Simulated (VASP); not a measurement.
# PF2 (Fm-3m) in VASP: single point with PBE+D3(BJ)

Aim: the single point of PF2 with PBE+D3(BJ).

All numbers are computed with VASP 6.6.1; they aren't measurements. Logs are shortened: lines on timing, memory, paths and dates and some standing lists are left out, and cuts for length are marked.

## 1. The cell of the first run

It takes space group Fm-3m (No. 225, cubic). The conventional cell has a = 5.617 Å, b = 5.617 Å, c = 5.617 Å, α = 90.00°, β = 90.00°, γ = 90.00°. Within 3.2 Å of P (site symmetry m-3m) lie 8 F at 2.43 Å. F (site symmetry -43m) has 4 P at 2.43 Å and 6 F at 2.81 Å within 3.2 Å.

The cell was generated, and may not be a known phase.

## 2. Single point, PBE+D3(BJ)

Contents of INCAR:

```
ALGO = Normal ; EDIFF = 1E-6
ENCUT = 600 ; GGA = PE
GGA_COMPAT = False ; ISIF = 2
ISMEAR = 0 ; IVDW = 12
LASPH = True ; LCHARG = False
LREAL = False ; LWAVE = False
NBANDS = 16 ; NELM = 120
PREC = Accurate ; SIGMA = 0.1
```

Contents of KPOINTS:

```
k-points
0
Gamma
  6 6 6
```

Contents of POSCAR:

```
PF2
1.0
    0.0000000000      2.8083769400      2.8083769400
    2.8083769400      0.0000000000      2.8083769400
    2.8083769400      2.8083769400      0.0000000000
P F
1 2
Direct
    0.0000000000      0.0000000000      0.0000000000
    0.2500000000      0.2500000000      0.2500000000
    0.7500000000      0.7500000000      0.7500000000
```

Potentials or basis: VASP PAW PBE potentials, release 64 (P, F).

Command:

```sh
> cat potpaw_PBE.64/P/POTCAR potpaw_PBE.64/F/POTCAR > POTCAR
> mpirun -np 1 vasp_std > vasp.out
```

OUTCAR:

```text
EDIFF = 1E-6
   ENCUT = 600
   GGA = PE
   ISIF = 2
   ISMEAR = 0
   IVDW = 12
   LASPH = True
   LREAL = False
   NELM = 120
   PREC = Accurate
 IVDW          = 12

 ion  position               nearest neighbor table
   1  0.000  0.000  0.000-   3 2.43   3 2.43   2 2.43   2 2.43   3 2.43   2 2.43   3 2.43   2 2.43

   2  0.250  0.250  0.250-   1 2.43   1 2.43   1 2.43   1 2.43
   3  0.750  0.750  0.750-   1 2.43   1 2.43   1 2.43   1 2.43

  LATTYP: Found a face centered cubic cell.
 ALAT       =     5.6167538800

  Lattice vectors:

 A1 = (   0.0000000000,   2.8083769400,   2.8083769400)
 A2 = (   2.8083769400,   0.0000000000,   2.8083769400)
 A3 = (   2.8083769400,   2.8083769400,   0.0000000000)

Analysis of symmetry for initial positions (statically):
=====================================================================
 Subroutine PRICEL returns:
 Original cell was already a primitive cell.

 Routine SETGRP: Setting up the symmetry group for a
 face centered cubic supercell.

 Subroutine GETGRP returns: Found 48 space group operations
 (whereof 48 operations were pure point group operations)
 out of a pool of 48 trial point group operations.

The static configuration has the point symmetry O_h .

Analysis of symmetry for dynamics (positions and initial velocities):
=====================================================================
 Subroutine PRICEL returns:
 Original cell was already a primitive cell.

 Routine SETGRP: Setting up the symmetry group for a
 face centered cubic supercell.

 Subroutine GETGRP returns: Found 48 space group operations
 (whereof 48 operations were pure point group operations)
 out of a pool of 48 trial point group operations.

The dynamic configuration has the point symmetry O_h .

 Subroutine INISYM returns: Found 48 space group operations
 (whereof 48 operations are pure point group operations),
 and found     1 'primitive' translations

----------------------------------------------------------------------------------------

                                     Primitive cell

  volume of cell :      44.2992

  direct lattice vectors                    reciprocal lattice vectors
     0.000000000  2.808376940  2.808376940    -0.178038779  0.178038779  0.178038779
     2.808376940  0.000000000  2.808376940     0.178038779 -0.178038779  0.178038779
     2.808376940  2.808376940  0.000000000     0.178038779  0.178038779 -0.178038779

  length of vectors
     3.971644757  3.971644757  3.971644757     0.308372210  0.308372210  0.308372210

  position of ions in fractional coordinates (direct lattice)
     0.000000000  0.000000000  0.000000000
     0.250000000  0.250000000  0.250000000
     0.750000000  0.750000000  0.750000000

  ion indices of the primitive-cell ions
   primitive index   ion index
                 1           1
                 2           2
                 3           3

----------------------------------------------------------------------------------------

 KPOINTS: k-points

Automatic generation of k-mesh.
 Grid dimensions read from file:
 generate k-points for:    6    6    6

 Generating k-lattice:

  Cartesian coordinates                     Fractional coordinates (reciprocal lattice)
    -0.029673130  0.029673130  0.029673130     0.166666667  0.000000000  0.000000000
     0.029673130 -0.029673130  0.029673130     0.000000000  0.166666667  0.000000000
     0.029673130  0.029673130 -0.029673130     0.000000000  0.000000000  0.166666667

  Length of vectors
     0.051395368  0.051395368  0.051395368

  Shift w.r.t. Gamma in fractional coordinates (k-lattice)
     0.000000000  0.000000000  0.000000000

 Subroutine IBZKPT returns following result:
 ===========================================

 Found     16 irreducible k-points:

 Following reciprocal coordinates:
            Coordinates               Weight
  0.000000  0.000000  0.000000      1.000000
  0.166667  0.000000  0.000000      8.000000
  0.333333  0.000000  0.000000      8.000000
  0.500000  0.000000  0.000000      4.000000
  0.166667  0.166667  0.000000      6.000000
  0.333333  0.166667  0.000000     24.000000
[... 8 lines left out ...]
 -0.333333  0.333333  0.166667     24.000000
 -0.333333  0.500000  0.166667     12.000000
   k-points           NKPTS =     16   k-points in BZ     NKDIM =     16   number of bands    NBANDS=     16
   number of dos      NEDOS =    301   number of ions     NIONS =      3
   total plane-waves  NPLWV =  32768
   dimension x,y,z NGX =    32 NGY =   32 NGZ =   32
   dimension x,y,z NGXF=    64 NGYF=   64 NGZF=   64
   ions per type =               1   2
   NGX,Y,Z   is equivalent  to a cutoff of  13.39, 13.39, 13.39 a.u.
   NGXF,Y,Z  is equivalent  to a cutoff of  26.79, 26.79, 26.79 a.u.
 SYSTEM =  unknown system
   PREC   = accura    normal or accurate (medium, high low for compatibility)
   ISTART =      0    job   : 0-new  1-cont  2-samecut
   ICHARG =      2    charge: 1-file 2-atom 10-const
   ISPIN  =      1    spin polarized calculation?
   LNONCOLLINEAR =      F non collinear calculations
   LSORBIT =      F    spin-orbit coupling
   LASPH  =      T    aspherical Exc in radial PAW
   ENCUT  =  600.0 eV  44.10 Ry    6.64 a.u.   7.93  7.93  7.93*2*pi/ulx,y,z
   NELM   =    120;   NELMIN=  2; NELMDL= -5     # of ELM steps
   EDIFF  = 0.1E-05   stopping-criterion for ELM
   LREAL  =      F    real-space projection
   EDIFFG = 0.1E-04   stopping-criterion for IOM
   NSW    =      0    number of steps for IOM
   IBRION =     -1    ionic relax: 0-MD 1-quasi-New 2-CG
   NFREE  =      0    steps in history (QN), initial steepest desc. (CG)
   ISIF   =      2    stress and relaxation
   ISYM   =      2    0-nonsym 1-usesym 2-fastsym
   POTIM  = 0.5000    time-step for ionic-motion
   TEBEG  =    0.0;   TEEND  =   0.0 temperature during run
   PSTRESS=    0.0 pullay stress
   NELECT =      19.0000    total number of electrons
   NUPDOWN=      -1.0000    fix difference up-down
   EMIN   =  10.00;   EMAX   =-10.00  energy-range for DOS
   EFERMI =   0.00;   METHOD = LEGACY
   ISMEAR =     0;   SIGMA  =   0.10  broadening in eV -4-tet -1-fermi 0-gaus
   EFERMI_NEDOS =   21; number of points for ismear=-14 and -15
   IALGO  =     38    algorithm
   IMIX   =      4    mixing-type and parameters
     AMIX     =   0.40;   BMIX     =  1.00
     AMIX_MAG =   1.60;   BMIX_MAG =  1.00
  volume/ion in A,a.u.               =      14.77        99.65
  Fermi-wavevector in a.u.,A,eV,Ry     =   1.234603  2.333061 20.738604  1.524244
  Thomas-Fermi vector in A             =   2.369286
   LORBIT       =      0    0 simple, 1 ext, 2 COOP (PROOUT), +10 PAW based schemes
   GGA     = PE    functional components
   LHFCALC =     F    Hartree Fock is set to
   AEXX    =    0.0000 exact exchange contribution
   IVDW    =    12    specifies the selected vdW correction
   LEPSILON=     F    determine dielectric tensor
   LRPA    =     F    only Hartree local field effects (RPA)
 non-spin polarized calculation
 Gauss-broadening in eV      SIGMA  =   0.10
  energy-cutoff  :      600.00
  volume of cell :       44.30
 maximum number of plane-waves:      1492
   NGX = 15   NGY = 15   NGZ = 15

 number of electron      19.0000018 magnetization

 Free energy of the ion-electron system (eV)
  ---------------------------------------------------
  ext. energy  EPLUGINS =         0.00000000
  ---------------------------------------------------
  free energy    TOTEN  =       -10.83284300 eV

  energy without entropy =      -10.82758976  energy(sigma->0) =      -10.83021638

 E-fermi :   2.9289     XC(G=0):  -9.3058

 val. band max:        2.9094563879   @ k =  -0.1667   0.1667   0.0000
 cond. band min:       2.9859406961   @ k =   0.1667   0.0000   0.0000
 fundamental gap:      0.0764843082
 Fermi energy:         2.9288700605

 k-point     1 :       0.0000    0.0000    0.0000
  band No.  band energies     occupation
      1     -21.1791      2.00000
      2     -20.3162      2.00000
      3      -6.8350      2.00000
      4      -2.7629      2.00000
      5      -2.7629      2.00000
      6      -2.7629      2.00000
[... 8 lines left out ...]
     15      12.9693      0.00000
     16      15.7376      0.00000

 k-point     2 :       0.1667    0.0000    0.0000
  band No.  band energies     occupation
      1     -21.1090      2.00000
      2     -20.3625      2.00000
      3      -7.1017      2.00000
      4      -2.9684      2.00000
      5      -2.8007      2.00000
      6      -2.8007      2.00000
[... 8 lines left out ...]
     15      12.8854      0.00000
     16      15.4224      0.00000

 k-point     3 :       0.3333    0.0000    0.0000
  band No.  band energies     occupation
      1     -20.9267      2.00000
      2     -20.4966      2.00000
      3      -7.5770      2.00000
      4      -3.1264      2.00000
      5      -2.8573      2.00000
      6      -2.8573      2.00000
[... 8 lines left out ...]
     15      12.7817      0.00000
     16      14.5036      0.00000

 k-point     4 :       0.5000    0.0000    0.0000
  band No.  band energies     occupation
      1     -20.7072      2.00000
      2     -20.6914      2.00000
      3      -7.7926      2.00000
      4      -3.1788      2.00000
      5      -2.8741      2.00000
      6      -2.8741      2.00000
[... 8 lines left out ...]
     15      13.0282      0.00000
     16      13.4450      0.00000
[... 172 lines left out ...]
 k-point    14 :       0.5000    0.3333    0.1667
  band No.  band energies     occupation
      1     -20.8309      2.00000
      2     -20.5489      2.00000
      3      -7.9328      2.00000
      4      -3.8066      2.00000
      5      -3.2654      2.00000
      6      -2.4817      2.00000
[... 8 lines left out ...]
     15      14.1148      0.00000
     16      14.6643      0.00000

 k-point    15 :      -0.3333    0.3333    0.1667
  band No.  band energies     occupation
      1     -20.6819      2.00000
      2     -20.6779      2.00000
      3      -8.0839      2.00000
      4      -3.9839      2.00000
      5      -2.9360      2.00000
      6      -2.9224      2.00000
[... 8 lines left out ...]
     15      14.2323      0.00000
     16      14.5514      0.00000

 k-point    16 :      -0.3333    0.5000    0.1667
  band No.  band energies     occupation
      1     -20.7398      2.00000
      2     -20.6056      2.00000
      3      -8.1854      2.00000
      4      -4.1077      2.00000
      5      -3.4353      2.00000
      6      -2.2605      2.00000
[... 8 lines left out ...]
     15      14.1081      0.00000
     16      15.2754      0.00000

------------------------ aborting loop because EDIFF is reached ----------------------------------------

 Edisp (eV)   -0.34538

 E8    (eV) :    -0.1113

  FORCE on cell =-STRESS in cart. coord.  units (eV):
  Direction    XX          YY          ZZ          XY          YZ          ZX
  --------------------------------------------------------------------------------------
  -------------------------------------------------------------------------------------
  Total      -2.81474    -2.81474    -2.81474     0.00000     0.00000     0.00000
  in kB    -101.80111  -101.80111  -101.80111     0.00000     0.00000     0.00000
  external pressure =     -101.80 kB  Pullay stress =        0.00 kB

 VOLUME and BASIS-vectors are now :
 -----------------------------------------------------------------------------
  energy-cutoff  :      600.00
  volume of cell :       44.30
      direct lattice vectors                 reciprocal lattice vectors
     0.000000000  2.808376940  2.808376940    -0.178038779  0.178038779  0.178038779
     2.808376940  0.000000000  2.808376940     0.178038779 -0.178038779  0.178038779
     2.808376940  2.808376940  0.000000000     0.178038779  0.178038779 -0.178038779

 POSITION                                       TOTAL-FORCE (eV/Angst)
 -----------------------------------------------------------------------------------
      0.00000      0.00000      0.00000        -0.000000      0.000000      0.000000
      1.40419      1.40419      1.40419         0.000000      0.000000      0.000000
      4.21257      4.21257      4.21257        -0.000000     -0.000000     -0.000000
 -----------------------------------------------------------------------------------
    total drift:                               -0.000000     -0.000000      0.000000

  FREE ENERGIE OF THE ION-ELECTRON SYSTEM (eV)
  ---------------------------------------------------
  free  energy   TOTEN  =       -11.1782218224 eV

  energy  without entropy=      -11.1729685853  energy(sigma->0) =      -11.17559520
```

Run time: 16 s. Hardware: 1 thread of Intel Xeon (Emerald Rapids), shared host; peak memory 0.18 GiB.

Results:

- Free energy: -11.1782 eV
- Pressure: -10.2 GPa
- Band gap on the k mesh: zero (an odd number of electrons rules out a gap without spin polarisation)
- Dispersion energy per atom: -0.115 eV

Levels at points of the mesh, in eV from the Fermi level:
| k point | band 7 | band 8 | band 9 | band 10 | band 11 | band 12 |
| --- | --- | --- | --- | --- | --- | --- |
| (0.00, 0.00, 0.00) | -4.88 | -4.88 | -4.88 | 0.15 | 0.15 | 0.15 |
| (0.50, 0.00, 0.00) | -5.21 | -5.21 | -3.60 | 0.32 | 0.94 | 0.94 |
| (0.50, 0.50, 0.00) | -4.35 | -4.24 | -4.12 | -1.06 | 1.52 | 1.52 |

Caveat: the cell stands under tension; an odd number of electrons without spin polarisation forces a metal; a magnetic or distorted state may lie lower.

The gap in the log of VASP goes by the Fermi energy; the results here count the filled bands.